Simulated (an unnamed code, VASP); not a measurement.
One calculation of GaBiTe2Se, two programs

```
CELL_PARAMETERS angstrom
4.25375 0.00000 0.00000
0.00000 4.25375 0.00000
0.00000 0.00000 8.58757
ATOMIC_POSITIONS crystal
Ga 0.00000 0.00000 0.50000
Bi 0.00000 0.00000 0.00000
Te 0.50000 0.50000 0.33579
Te 0.50000 0.50000 0.66421
Se 0.50000 0.50000 0.00000
```

Alike in both runs: functional PBE; k mesh 4 × 4 × 2; occupations gaussian, width 0.1 eV; no spin polarisation.

The unnamed code relaxed the structure, and its values are those at the end. VASP's run is a single point on that final structure, the one shown.

|  | VASP | unnamed code |
| --- | --- | --- |
| version | VASP 6.6.1 | unnamed code |
| potentials or method | VASP PAW PBE potentials, release 64 (Ga_d, Bi_d, Te, Se) | scalar-relativistic, plane waves, PAW |
| plane-wave cutoff (eV) | 520 | 420 |
| valence electrons in the cell | 46 | 76 |

|  | VASP | unnamed code | unnamed code less VASP |
| --- | --- | --- | --- |
| gap on the k mesh at the Fermi level (eV) | none | none | - |
| pressure (GPa) | 0.0 | 0.0 | +0.02 |
| rms of the force components (eV/Å) | 0.005 | 0.001 | -0.0033 |

A gap of «none» marks a metal or a gap that the smearing closes. With one functional, cell and mesh, what is left measures potentials, basis and numerics. VASP's potentials hold 46 valence electrons a cell and the unnamed code's 76, so a difference there can come from the potentials and not from the codes.

The k mesh is coarse, so the values compare programs but aren't converged. Spin-orbit coupling is off throughout.

Time and hardware:

|  | unnamed code | VASP |
| --- | --- | --- |
| wall time | 184 s | not given |
| run on | 1 thread | 1 core |
| processor | Intel Xeon at 2.5 GHz (Skylake/Cascade Lake) | AMD EPYC 9R45 (Zen 5) |
| launch command | `dft run input.yaml --threads 1 --pin off --max-ram 2560MiB --backend cpu --events-out ev --progress --plain --runs-dir out` | `mpirun -np 1 vasp_std > vasp.out` |

Each time is that of a single run on a host shared with other jobs, which can slow it. The unnamed code's time covers its whole relaxation, of 11 steps. The unnamed code was a development build. These times show the scale of the cost.
